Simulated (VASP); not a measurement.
# Si2Mo (P6_222) in VASP: single point with PBEsol

Aim: the single point of Si2Mo with PBEsol.

All numbers are computed with VASP 6.6.1; they aren't measurements. Logs are shortened: lines on timing, memory, paths and dates and some standing lists are left out, and cuts for length are marked.

### 1 The cell of the first run

The structure is hexagonal, space group P6_222 (No. 180). Conventional cell: a = 4.574 Å, b = 4.574 Å, c = 6.567 Å, α = 90.00°, β = 90.00°, γ = 120.00°. Si (site symmetry 2) has 9 Si at 2.55 to 3.19 Å and 5 Mo at 2.56 to 2.66 Å within 3.4 Å. Mo (site symmetry 222) has 10 Si at 2.56 to 2.66 Å and 4 Mo at 3.17 Å within 3.4 Å.

### 2 Single point, PBEsol

Input file POSCAR:

```
Si2Mo
1.0
    4.5744403905      0.0000000000      0.0000000000
   -2.2872201953      3.9615815863      0.0000000000
    0.0000000000      0.0000000000      6.5665572499
Si Mo
6 3
Direct
    0.1641680652      0.8358319348      0.8333333333
    0.3283361305      0.1641680652      0.1666666667
    0.8358319348      0.6716638695      0.5000000000
    0.8358319348      0.1641680652      0.8333333333
    0.6716638695      0.8358319348      0.1666666667
    0.1641680652      0.3283361305      0.5000000000
    0.5000000000      0.0000000000      0.5000000000
    0.0000000000      0.5000000000      0.1666666667
    0.5000000000      0.5000000000      0.8333333333
```

Input file INCAR.step1:

```
SYSTEM = Si2Mo
ALGO = Normal ; EDIFF = 1E-7
ENCUT = 520 ; GGA = PS
ISIF = 2 ; ISMEAR = 0
LASPH = .True. ; LCHARG = .True.
LMAXMIX = 4 ; LREAL = .False.
LWAVE = .False. ; NBANDS = 43
NELM = 60 ; PREC = Accurate
SIGMA = 0.1
```

Input file KPOINTS.step1:

```
k-points
0
Gamma
  12 12 6
  0 0 0
```

Input file INCAR.step2:

```
SYSTEM = Si2Mo
ALGO = Normal ; EDIFF = 1E-7
ENCUT = 520 ; GGA = PS
ICHARG = 11 ; ISIF = 2
ISMEAR = -5 ; LASPH = .True.
LCHARG = .False. ; LMAXMIX = 4
LORBIT = 10 ; LREAL = .False.
LWAVE = .False. ; NBANDS = 43
NEDOS = 2001 ; NELM = 60
PREC = Accurate ; SIGMA = 0.1
```

Input file KPOINTS.step2:

```
k-points
0
Gamma
  18 18 9
  0 0 0
```

Potentials or basis: VASP PAW PBE potentials, release 64 (Si, Mo_sv).

Launch:

```sh
$ cat potpaw_PBE.64/Si/POTCAR potpaw_PBE.64/Mo_sv/POTCAR > POTCAR
$ cp INCAR.step1 INCAR
$ cp KPOINTS.step1 KPOINTS
$ mpirun -np 1 vasp_std > vasp.out
$ cp INCAR.step2 INCAR
$ cp KPOINTS.step2 KPOINTS
$ mpirun -np 1 vasp_std > vasp.out
```

OUTCAR:

```text
SYSTEM = Si2Mo
   EDIFF = 1E-7
   ENCUT = 520
   GGA = PS
   ICHARG = 11
   ISIF = 2
   ISMEAR = -5
   LASPH = .True.
   LORBIT = 10
   LREAL = .False.
   NELM = 60
   PREC = Accurate

 ion  position               nearest neighbor table
   1  0.164  0.836  0.833-   3 2.55   2 2.55   7 2.56   8 2.56   4 2.60   9 2.63   9 2.63   9 2.66
                             4 2.66   4 2.66   6 3.14   5 3.14
   2  0.328  0.164  0.167-   6 2.55   1 2.55   7 2.56   9 2.56   5 2.60   8 2.63   8 2.63   8 2.66
                             5 2.66   5 2.66   3 3.14   4 3.14
   3  0.836  0.672  0.500-   1 2.55   5 2.55   8 2.56   9 2.56   6 2.60   7 2.63   7 2.63   7 2.66
                             6 2.66   6 2.66   2 3.14   4 3.14
   4  0.836  0.164  0.833-   6 2.55   5 2.55   7 2.56   8 2.56   1 2.60   9 2.63   9 2.63   9 2.66
                             1 2.66   1 2.66   3 3.14   2 3.14
   5  0.672  0.836  0.167-   3 2.55   4 2.55   7 2.56   9 2.56   2 2.60   8 2.63   8 2.63   8 2.66
                             2 2.66   2 2.66   6 3.14   1 3.14
   6  0.164  0.328  0.500-   4 2.55   2 2.55   8 2.56   9 2.56   3 2.60   7 2.63   7 2.63   7 2.66
                             3 2.66   3 2.66   5 3.14   1 3.14
   7  0.500  0.000  0.500-   2 2.56   5 2.56   4 2.56   1 2.56   6 2.63   3 2.63   6 2.63   3 2.63
                             6 2.66   3 2.66   8 3.17   8 3.17   9 3.17   9 3.17
   8  0.000  0.500  0.167-   3 2.56   6 2.56   4 2.56   1 2.56   2 2.63   5 2.63   2 2.63   5 2.63
                             5 2.66   2 2.66   7 3.17   7 3.17   9 3.17   9 3.17
   9  0.500  0.500  0.833-   3 2.56   6 2.56   5 2.56   2 2.56   1 2.63   4 2.63   1 2.63   4 2.63
                             1 2.66   4 2.66   7 3.17   7 3.17   8 3.17   8 3.17

  LATTYP: Found a hexagonal cell.
 ALAT       =     4.5744403905
 C/A-ratio  =     1.4354886476

  Lattice vectors:

 A1 = (   4.5744403905,   0.0000000000,   0.0000000000)
 A2 = (  -2.2872201953,   3.9615815863,   0.0000000000)
 A3 = (   0.0000000000,   0.0000000000,   6.5665572499)

Analysis of symmetry for initial positions (statically):
=====================================================================
 Subroutine PRICEL returns:
 Original cell was already a primitive cell.

 Routine SETGRP: Setting up the symmetry group for a
 hexagonal supercell.

 Subroutine GETGRP returns: Found 12 space group operations
 (whereof  4 operations were pure point group operations)
 out of a pool of 24 trial point group operations.

The static configuration has the point symmetry D_2 .
 The point group associated with its full space group is D_6 .

Analysis of symmetry for dynamics (positions and initial velocities):
=====================================================================
 Subroutine PRICEL returns:
 Original cell was already a primitive cell.

 Routine SETGRP: Setting up the symmetry group for a
 hexagonal supercell.

 Subroutine GETGRP returns: Found 12 space group operations
 (whereof  4 operations were pure point group operations)
 out of a pool of 24 trial point group operations.

The dynamic configuration has the point symmetry D_2 .
 The point group associated with its full space group is D_6 .

 Subroutine INISYM returns: Found 12 space group operations
 (whereof  4 operations are pure point group operations),
 and found     1 'primitive' translations

----------------------------------------------------------------------------------------

                                     Primitive cell

  volume of cell :     118.9993

  direct lattice vectors                    reciprocal lattice vectors
     4.574440391  0.000000000  0.000000000     0.218605975  0.126212218  0.000000000
    -2.287220195  3.961581586  0.000000000     0.000000000  0.252424437  0.000000000
     0.000000000  0.000000000  6.566557250     0.000000000  0.000000000  0.152286801

  length of vectors
     4.574440391  4.574440391  6.566557250     0.252424437  0.252424437  0.152286801

  position of ions in fractional coordinates (direct lattice)
     0.164168065  0.835831935  0.833333333
     0.328336130  0.164168065  0.166666667
     0.835831935  0.671663870  0.500000000
     0.835831935  0.164168065  0.833333333
     0.671663870  0.835831935  0.166666667
     0.164168065  0.328336130  0.500000000
     0.500000000  0.000000000  0.500000000
     0.000000000  0.500000000  0.166666667
     0.500000000  0.500000000  0.833333333

[... 26 lines left out ...]

  Length of vectors
     0.014023580  0.014023580  0.016920756

  Shift w.r.t. Gamma in fractional coordinates (k-lattice)
     0.000000000  0.000000000  0.000000000

 TETIRR: Found   2805 inequivalent tetrahedra from    17496

 Subroutine IBZKPT returns following result:
 ===========================================

 Found    185 irreducible k-points:

 Following reciprocal coordinates:
            Coordinates               Weight
  0.000000  0.000000  0.000000      1.000000
  0.055556  0.000000  0.000000      6.000000
  0.111111  0.000000  0.000000      6.000000
  0.166667  0.000000  0.000000      6.000000
  0.222222  0.000000  0.000000      6.000000
  0.277778  0.000000  0.000000      6.000000
[... 16 lines left out ...]
  0.333333  0.111111  0.000000     12.000000
  0.388889  0.111111  0.000000     12.000000
 [... further k-points ...]
   k-points           NKPTS =    185   k-points in BZ     NKDIM =    185   number of bands    NBANDS=     43
   number of dos      NEDOS =   2001   number of ions     NIONS =      9
   total plane-waves  NPLWV =  64800
   dimension x,y,z NGX =    36 NGY =   36 NGZ =   50
   dimension x,y,z NGXF=    72 NGYF=   72 NGZF=  100
   ions per type =               6   3
   NGX,Y,Z   is equivalent  to a cutoff of  13.08, 13.08, 12.66 a.u.
   NGXF,Y,Z  is equivalent  to a cutoff of  26.17, 26.17, 25.32 a.u.
 SYSTEM =  Si2Mo
   PREC   = accura    normal or accurate (medium, high low for compatibility)
   ISTART =      0    job   : 0-new  1-cont  2-samecut
   ICHARG =     11    charge: 1-file 2-atom 10-const
   ISPIN  =      1    spin polarized calculation?
   LNONCOLLINEAR =      F non collinear calculations
   LSORBIT =      F    spin-orbit coupling
   LASPH  =      T    aspherical Exc in radial PAW
   ENCUT  =  520.0 eV  38.22 Ry    6.18 a.u.   8.51  8.51 12.21*2*pi/ulx,y,z
   NELM   =     60;   NELMIN=  2; NELMDL=  0     # of ELM steps
   EDIFF  = 0.1E-06   stopping-criterion for ELM
   LREAL  =      F    real-space projection
   EDIFFG = 0.1E-05   stopping-criterion for IOM
   NSW    =      0    number of steps for IOM
   IBRION =     -1    ionic relax: 0-MD 1-quasi-New 2-CG
   NFREE  =      0    steps in history (QN), initial steepest desc. (CG)
   ISIF   =      2    stress and relaxation
   ISYM   =      2    0-nonsym 1-usesym 2-fastsym
   POTIM  = 0.5000    time-step for ionic-motion
   TEBEG  =    0.0;   TEEND  =   0.0 temperature during run
   PSTRESS=    0.0 pullay stress
   NELECT =      66.0000    total number of electrons
   NUPDOWN=      -1.0000    fix difference up-down
   EMIN   =  10.00;   EMAX   =-10.00  energy-range for DOS
   EFERMI =   0.00;   METHOD = LEGACY
   ISMEAR =    -5;   SIGMA  =   0.10  broadening in eV -4-tet -1-fermi 0-gaus
   EFERMI_NEDOS =   21; number of points for ismear=-14 and -15
   IALGO  =     38    algorithm
   IMIX   =      4    mixing-type and parameters
     AMIX     =   0.40;   BMIX     =  1.00
     AMIX_MAG =   1.60;   BMIX_MAG =  1.00
  volume/ion in A,a.u.               =      13.22        89.23
  Fermi-wavevector in a.u.,A,eV,Ry     =   1.345059  2.541793 24.615443  1.809184
  Thomas-Fermi vector in A             =   2.473003
   LORBIT       =     10    0 simple, 1 ext, 2 COOP (PROOUT), +10 PAW based schemes
   GGA     = PS    functional components
   LHFCALC =     F    Hartree Fock is set to
   AEXX    =    0.0000 exact exchange contribution
   IVDW    =     0    specifies the selected vdW correction
   LEPSILON=     F    determine dielectric tensor
   LRPA    =     F    only Hartree local field effects (RPA)
 non-spin polarized calculation
 Fermi weights with tetrahedron method with Bloechl corrections
  energy-cutoff  :      520.00
  volume of cell :      119.00
 maximum number of plane-waves:      3264
 NGX is ok and might be reduce to    36

 number of electron      65.9999995 magnetization

 Free energy of the ion-electron system (eV)
  ---------------------------------------------------
  ext. energy  EPLUGINS =         0.00000000
  ---------------------------------------------------
  free energy    TOTEN  =       -74.98776842 eV

  energy without entropy =      -74.98776842  energy(sigma->0) =      -74.98776842

 E-fermi :  12.9189     XC(G=0): -12.5757

 val. band max:       12.9155355585   @ k =   0.5000   0.0000   0.4444
 cond. band min:      12.9740167104   @ k =   0.5000   0.0000   0.0000
 fundamental gap:      0.0584811519
 Fermi energy:        12.9188899066

 k-point     1 :       0.0000    0.0000    0.0000
  band No.  band energies     occupation
      1     -48.1052      2.00000
      2     -48.0735      2.00000
      3     -48.0734      2.00000
      4     -22.3876      2.00000
      5     -22.3841      2.00000
      6     -22.3840      2.00000
[... 1093 lines left out ...]
     42      16.1544      0.00000
     43      16.8686      0.00000

 [... further k-points ...]
[... 5 lines left out ...]
  --------------------------------------------------------------------------------------
  -------------------------------------------------------------------------------------
  Total        0.2738779      0.2738779      0.3148036     -0.0000000      0.0000000     -0.0000000
  in kB        3.6874256      3.6874256      4.2384393     -0.0000000      0.0000000     -0.0000000
  external PRESSURE =       3.8710968 kB  Pullay stress =       0.0000000 kB

 VOLUME and BASIS-vectors are now :
 -----------------------------------------------------------------------------
  energy-cutoff  :      520.00
  volume of cell :      119.00
      direct lattice vectors                 reciprocal lattice vectors
     4.574440391  0.000000000  0.000000000     0.218605975  0.126212218  0.000000000
    -2.287220195  3.961581586  0.000000000     0.000000000  0.252424437  0.000000000
     0.000000000  0.000000000  6.566557250     0.000000000  0.000000000  0.152286801

 POSITION                                       TOTAL-FORCE (eV/Angst)
 -----------------------------------------------------------------------------------
     -1.16075      3.31122      5.47213        -0.001495      0.000863      0.000000
      1.12647      0.65037      1.09443        -0.001495     -0.000863      0.000000
      2.28722      2.66085      3.28328        -0.000000      0.001726      0.000000
      3.44797      0.65037      5.47213         0.001495     -0.000863      0.000000
      1.16075      3.31122      1.09443         0.001495      0.000863      0.000000
     -0.00000      1.30073      3.28328         0.000000     -0.001726      0.000000
      2.28722      0.00000      3.28328         0.000000     -0.000000      0.000000
     -1.14361      1.98079      1.09443         0.000000     -0.000000     -0.000000
      1.14361      1.98079      5.47213         0.000000     -0.000000     -0.000000
 -----------------------------------------------------------------------------------
    total drift:                               -0.000000     -0.000000     -0.000001

  FREE ENERGIE OF THE ION-ELECTRON SYSTEM (eV)
  ---------------------------------------------------
  free  energy   TOTEN  =       -74.9877684181 eV

  energy  without entropy=      -74.9877684181  energy(sigma->0) =      -74.98776842

 total charge

# of ion       s       p       d       tot
------------------------------------------
    1        0.742   0.882   0.000   1.624
    2        0.742   0.882   0.000   1.624
    3        0.742   0.882   0.000   1.624
    4        0.742   0.882   0.000   1.624
    5        0.742   0.882   0.000   1.624
    6        0.742   0.882   0.000   1.624
    7        2.277   6.205   4.246  12.727
    8        2.277   6.205   4.246  12.727
    9        2.277   6.205   4.246  12.727
--------------------------------------------------
tot         11.282  23.907  12.737  47.927
```

Run time: 27 min. Hardware: 1 thread of Intel Xeon 8259CL, shared host; peak memory 0.74 GiB.

Results:

| Item | Value |
| --- | --- |
| Valence electrons inside the program's atomic spheres | Si 1.62; Mo 12.73 |

Caveat: the PAW data sets were made with another functional, which shifts forces and pressure a little.
